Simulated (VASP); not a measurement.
# HfC5 (F-43m) in VASP: relaxation of cell and atoms with PBE

Aim: the relaxation of cell and atoms of HfC5 with PBE.

Everything below comes from runs of VASP 6.6.1. Logs are shortened: lines on timing, memory, paths and dates and some standing lists are left out, and cuts for length are marked.

### 1 The cell of the first run

It takes space group F-43m (No. 216, cubic). Conventional cell: a = 6.782 Å, b = 6.782 Å, c = 6.782 Å, α = 90.00°, β = 90.00°, γ = 90.00°. Hf (site symmetry -43m) has 16 C at 2.81 to 2.94 Å within 3.7 Å. C (site symmetry -43m) has 12 C at 2.81 Å and 4 Hf at 2.94 Å within 3.7 Å. Within 3.2 Å of C (site symmetry 3m) lie 9 C at 2.40 to 2.81 Å and 3 Hf at 2.81 Å.

The cell was generated, and may not be a known phase.

### 2 Relaxation of cell and atoms, PBE

Input file INCAR:

```
PREC = Accurate
ENCUT = 600
EDIFF = 1E-7
ISMEAR = 0
SIGMA = 0.1
LREAL = F
LASPH = T
NELM = 120
ALGO = Normal
ISIF = 3
LWAVE = F
LCHARG = F
GGA = PE
IBRION = 2
NSW = 90
EDIFFG = -0.04
GGA_COMPAT = F
NELMIN = 4
```

Input file KPOINTS:

```
regular mesh
0
Gamma
  4 4 4
```

Input file POSCAR:

```
HfC5
1.0
    0.0000000000      3.3909541500      3.3909541500
    3.3909541500      0.0000000000      3.3909541500
    3.3909541500      3.3909541500      0.0000000000
Hf C
1 5
Direct
    0.0000000000      0.0000000000      0.0000000000
    0.7500000000      0.7500000000      0.7500000000
    0.3750000000      0.3750000000      0.8750000000
    0.3750000000      0.8750000000      0.3750000000
    0.8750000000      0.3750000000      0.3750000000
    0.3750000000      0.3750000000      0.3750000000
```

Potentials or basis: VASP PAW PBE potentials, release 64 (Hf_pv, C).

Command:

```
$ cat potpaw_PBE.64/Hf_pv/POTCAR potpaw_PBE.64/C/POTCAR > POTCAR
$ mpirun -np 1 vasp_std > vasp.out
```

OUTCAR:

```text
PREC = Accurate
   ENCUT = 600
   EDIFF = 1E-7
   ISMEAR = 0
   LREAL = F
   LASPH = T
   NELM = 120
   ISIF = 3
   GGA = PE
   IBRION = 2
   NSW = 90
   EDIFFG = -0.04
   NELMIN = 4

 ion  position               nearest neighbor table
   1  0.000  0.000  0.000-   4 2.81   5 2.81   3 2.81   5 2.81   3 2.81   4 2.81   5 2.81   3 2.81
                             6 2.81   4 2.81   6 2.81   6 2.81   2 2.94   2 2.94   2 2.94   2 2.94
   2  0.750  0.750  0.750-   1 2.94   1 2.94   1 2.94   1 2.94
   3  0.375  0.375  0.875-   1 2.81   1 2.81   1 2.81
   4  0.375  0.875  0.375-   1 2.81   1 2.81   1 2.81
   5  0.875  0.375  0.375-   1 2.81   1 2.81   1 2.81
   6  0.375  0.375  0.375-   1 2.81   1 2.81   1 2.81

  LATTYP: Found a face centered cubic cell.
 ALAT       =     6.7819083000

  Lattice vectors:

 A1 = (   0.0000000000,   3.3909541500,   3.3909541500)
 A2 = (   3.3909541500,   0.0000000000,   3.3909541500)
 A3 = (   3.3909541500,   3.3909541500,   0.0000000000)

Analysis of symmetry for initial positions (statically):
=====================================================================
 Subroutine PRICEL returns:
 Original cell was already a primitive cell.

 Routine SETGRP: Setting up the symmetry group for a
 face centered cubic supercell.

 Subroutine GETGRP returns: Found 24 space group operations
 (whereof 24 operations were pure point group operations)
 out of a pool of 48 trial point group operations.

The static configuration has the point symmetry T_d .

Analysis of symmetry for dynamics (positions and initial velocities):
=====================================================================
 Subroutine PRICEL returns:
 Original cell was already a primitive cell.

 Routine SETGRP: Setting up the symmetry group for a
 face centered cubic supercell.

 Subroutine GETGRP returns: Found 24 space group operations
 (whereof 24 operations were pure point group operations)
 out of a pool of 48 trial point group operations.

The dynamic configuration has the point symmetry T_d .

 Subroutine INISYM returns: Found 24 space group operations
 (whereof 24 operations are pure point group operations),
 and found     1 'primitive' translations

----------------------------------------------------------------------------------------

                                     Primitive cell

  volume of cell :      77.9822

  direct lattice vectors                    reciprocal lattice vectors
     0.000000000  3.390954150  3.390954150    -0.147451124  0.147451124  0.147451124
     3.390954150  0.000000000  3.390954150     0.147451124 -0.147451124  0.147451124
     3.390954150  3.390954150  0.000000000     0.147451124  0.147451124 -0.147451124

  length of vectors
     4.795533348  4.795533348  4.795533348     0.255392838  0.255392838  0.255392838

  position of ions in fractional coordinates (direct lattice)
     0.000000000  0.000000000  0.000000000
     0.750000000  0.750000000  0.750000000
     0.375000000  0.375000000  0.875000000
     0.375000000  0.875000000  0.375000000
     0.875000000  0.375000000  0.375000000
     0.375000000  0.375000000  0.375000000

  ion indices of the primitive-cell ions
   primitive index   ion index
                 1           1
                 2           2
                 3           3
                 4           4
                 5           5
                 6           6

----------------------------------------------------------------------------------------

 KPOINTS: regular mesh

Automatic generation of k-mesh.
 Grid dimensions read from file:
 generate k-points for:    4    4    4

 Generating k-lattice:

  Cartesian coordinates                     Fractional coordinates (reciprocal lattice)
    -0.036862781  0.036862781  0.036862781     0.250000000  0.000000000  0.000000000
     0.036862781 -0.036862781  0.036862781     0.000000000  0.250000000  0.000000000
     0.036862781  0.036862781 -0.036862781     0.000000000  0.000000000  0.250000000

  Length of vectors
     0.063848209  0.063848209  0.063848209

  Shift w.r.t. Gamma in fractional coordinates (k-lattice)
     0.000000000  0.000000000  0.000000000

 Subroutine IBZKPT returns following result:
 ===========================================

 Found      8 irreducible k-points:

 Following reciprocal coordinates:
            Coordinates               Weight
  0.000000  0.000000  0.000000      1.000000
  0.250000  0.000000  0.000000      8.000000
  0.500000  0.000000  0.000000      4.000000
  0.250000  0.250000  0.000000      6.000000
  0.500000  0.250000  0.000000     24.000000
 -0.250000  0.250000  0.000000     12.000000
  0.500000  0.500000  0.000000      3.000000
 -0.250000  0.500000  0.250000      6.000000
   k-points           NKPTS =      8   k-points in BZ     NKDIM =      8   number of bands    NBANDS=     19
   number of dos      NEDOS =    301   number of ions     NIONS =      6
   total plane-waves  NPLWV =  64000
   dimension x,y,z NGX =    40 NGY =   40 NGZ =   40
   dimension x,y,z NGXF=    80 NGYF=   80 NGZF=   80
   ions per type =               1   5
   NGX,Y,Z   is equivalent  to a cutoff of  13.87, 13.87, 13.87 a.u.
   NGXF,Y,Z  is equivalent  to a cutoff of  27.73, 27.73, 27.73 a.u.
 SYSTEM =  unknown system
   PREC   = accura    normal or accurate (medium, high low for compatibility)
   ISTART =      0    job   : 0-new  1-cont  2-samecut
   ICHARG =      2    charge: 1-file 2-atom 10-const
   ISPIN  =      1    spin polarized calculation?
   LNONCOLLINEAR =      F non collinear calculations
   LSORBIT =      F    spin-orbit coupling
   LASPH  =      T    aspherical Exc in radial PAW
   ENCUT  =  600.0 eV  44.10 Ry    6.64 a.u.   9.58  9.58  9.58*2*pi/ulx,y,z
   NELM   =    120;   NELMIN=  4; NELMDL= -5     # of ELM steps
   EDIFF  = 0.1E-06   stopping-criterion for ELM
   LREAL  =      F    real-space projection
   EDIFFG = -.4E-01   stopping-criterion for IOM
   NSW    =     90    number of steps for IOM
   IBRION =      2    ionic relax: 0-MD 1-quasi-New 2-CG
   NFREE  =      1    steps in history (QN), initial steepest desc. (CG)
   ISIF   =      3    stress and relaxation
   ISYM   =      2    0-nonsym 1-usesym 2-fastsym
   POTIM  = 0.5000    time-step for ionic-motion
   TEBEG  =    0.0;   TEEND  =   0.0 temperature during run
   PSTRESS=    0.0 pullay stress
   NELECT =      30.0000    total number of electrons
   NUPDOWN=      -1.0000    fix difference up-down
   EMIN   =  10.00;   EMAX   =-10.00  energy-range for DOS
   EFERMI =   0.00;   METHOD = LEGACY
   ISMEAR =     0;   SIGMA  =   0.10  broadening in eV -4-tet -1-fermi 0-gaus
   EFERMI_NEDOS =   21; number of points for ismear=-14 and -15
   IALGO  =     38    algorithm
   IMIX   =      4    mixing-type and parameters
     AMIX     =   0.40;   BMIX     =  1.00
     AMIX_MAG =   1.60;   BMIX_MAG =  1.00
  volume/ion in A,a.u.               =      13.00        87.71
  Fermi-wavevector in a.u.,A,eV,Ry     =   1.190648  2.249998 19.288195  1.417642
  Thomas-Fermi vector in A             =   2.326728
   LORBIT       =      0    0 simple, 1 ext, 2 COOP (PROOUT), +10 PAW based schemes
   GGA     = PE    functional components
   LHFCALC =     F    Hartree Fock is set to
   AEXX    =    0.0000 exact exchange contribution
   IVDW    =     0    specifies the selected vdW correction
   LEPSILON=     F    determine dielectric tensor
   LRPA    =     F    only Hartree local field effects (RPA)
 conjugate gradient relaxation of ions
 non-spin polarized calculation
 Gauss-broadening in eV      SIGMA  =   0.10
  energy-cutoff  :      600.00
  volume of cell :       77.98
 maximum number of plane-waves:      2637
 NGX is ok and might be reduce to    40

--------------------------------------- Ionic step        1  -------------------------------------------

 number of electron      29.9999999 magnetization

 Free energy of the ion-electron system (eV)
  ---------------------------------------------------
  ext. energy  EPLUGINS =         0.00000000
  ---------------------------------------------------
  free energy    TOTEN  =       -35.19662782 eV

  energy without entropy =      -35.16252478  energy(sigma->0) =      -35.17957630

 E-fermi :   3.4412     XC(G=0): -10.8406

 val. band max:        3.4141342864   @ k =  -0.2500   0.5000   0.2500
 cond. band min:       3.4604660976   @ k =  -0.2500   0.5000   0.2500
 fundamental gap:      0.0463318112
 Fermi energy:         3.4412061216

 k-point     1 :       0.0000    0.0000    0.0000
  band No.  band energies     occupation
      1     -28.1852      2.00000
      2     -28.1852      2.00000
      3     -28.1852      2.00000
      4      -9.9004      2.00000
      5      -4.3980      2.00000
      6      -3.7927      2.00000
[... 11 lines left out ...]
     18       7.0307      0.00000
     19       7.0307      0.00000
[... 265 lines left out ...]
  FREE ENERGIE OF THE ION-ELECTRON SYSTEM (eV)
  ---------------------------------------------------
  free  energy   TOTEN  =       -39.5850040252 eV

  energy  without entropy=      -39.5784003781  energy(sigma->0) =      -39.58170220

[... ionic steps 4 to 17 ...]

--------------------------------------- Ionic step       18  -------------------------------------------

 number of electron      30.0000001 magnetization

------------------------ aborting loop because EDIFF is reached ----------------------------------------

  FORCE on cell =-STRESS in cart. coord.  units (eV):
  Direction    XX          YY          ZZ          XY          YZ          ZX
  --------------------------------------------------------------------------------------
  -------------------------------------------------------------------------------------
  Total       -0.0897939     -0.0897939     -0.0897939      0.0000000      0.0000000     -0.0000000
  in kB       -2.7105258     -2.7105258     -2.7105258      0.0000000      0.0000000     -0.0000000
  external PRESSURE =      -2.7105258 kB  Pullay stress =       0.0000000 kB
[... 65 lines left out ...]
  energy  without entropy=      -43.7488464016  energy(sigma->0) =      -43.74920221

--------------------------------------- Ionic step       20  -------------------------------------------

 number of electron      30.0000001 magnetization

 Free energy of the ion-electron system (eV)
  ---------------------------------------------------
  ext. energy  EPLUGINS =         0.00000000
  ---------------------------------------------------
  free energy    TOTEN  =       -43.74987390 eV

  energy without entropy =      -43.74912978  energy(sigma->0) =      -43.74950184

 E-fermi :   6.7148     XC(G=0): -12.4012

 val. band max:        6.5430013723   @ k =   0.2500   0.0000   0.0000
 cond. band min:       6.8792417808   @ k =  -0.2500   0.5000   0.2500
 fundamental gap:      0.3362404086
 Fermi energy:         6.7148468172

 k-point     1 :       0.0000    0.0000    0.0000
  band No.  band energies     occupation
      1     -24.2949      2.00000
      2     -24.2949      2.00000
      3     -24.2949      2.00000
      4     -14.1271      2.00000
      5      -4.1642      2.00000
      6      -2.2812      2.00000
[... 11 lines left out ...]
     18      12.7082      0.00000
     19      12.7082      0.00000
[... 185 lines left out ...]
  FREE ENERGIE OF THE ION-ELECTRON SYSTEM (eV)
  ---------------------------------------------------
  free  energy   TOTEN  =       -43.7498738951 eV

  energy  without entropy=      -43.7491297786  energy(sigma->0) =      -43.74950184

 reached required accuracy - stopping structural energy minimisation
```

Wall time 5.4 min (1 thread of Intel Xeon 8481C, shared host); peak memory 0.25 GiB.

Results:

```yaml
Free_energy: -43.7499 eV
Relaxed_volume: 8.86 Å³/atom
Relaxed_cell: a = 4.220 Å, b = 4.220 Å, c = 4.220 Å, α = 60.00°, β = 60.00°, γ = 60.00°
Space_group_after_relaxing_to_0.1_Å: F-43m (No. 216)
Pressure_after_relaxing: 0.1 GPa
Band_gap_on_the_k_mesh: zero (bands 15 and 16 overlap by 2.01 eV)
```

Final structure:
```yaml
crystal:
  lattice:
    - [0.00000, 2.98382, 2.98382]
    - [2.98382, 0.00000, 2.98382]
    - [2.98382, 2.98382, 0.00000]
  atoms:
    - { symbol: Hf, position: [0.00000, 0.00000, 0.00000] }
    - { symbol: C, position: [0.75000, 0.75000, 0.75000] }
    - { symbol: C, position: [0.40806, 0.40806, 0.77583] }
    - { symbol: C, position: [0.40806, 0.77583, 0.40806] }
    - { symbol: C, position: [0.77583, 0.40806, 0.40806] }
    - { symbol: C, position: [0.40806, 0.40806, 0.40806] }
```

Levels at points of the mesh, in eV from the Fermi level:
| k point | band 11 | band 12 | band 13 | band 14 | band 15 | band 16 | band 17 | band 18 | band 19 |
| --- | --- | --- | --- | --- | --- | --- | --- | --- | --- |
| (0.00, 0.00, 0.00) | -5.21 | -5.21 | -4.28 | -4.28 | 1.20 | 1.20 | 1.20 | 5.99 | 5.99 |
| (0.50, 0.00, 0.00) | -3.75 | -2.13 | -1.46 | -1.46 | -0.81 | -0.81 | 0.37 | 4.05 | 4.05 |
| (0.50, 0.50, 0.00) | -3.36 | -3.10 | -0.71 | -0.71 | -0.25 | -0.25 | 1.83 | 2.87 | 2.87 |

Caveat: the k points lie up to 0.46 Å⁻¹ apart in the final cell, too coarse for converged energies and pressures of a metal; the volume moved by over 15 % at a fixed basis, so the end points are rough; spin-orbit coupling is left out, which moves the levels of the heavy elements.

The gap in the log of VASP goes by the Fermi energy; the results here count the filled bands.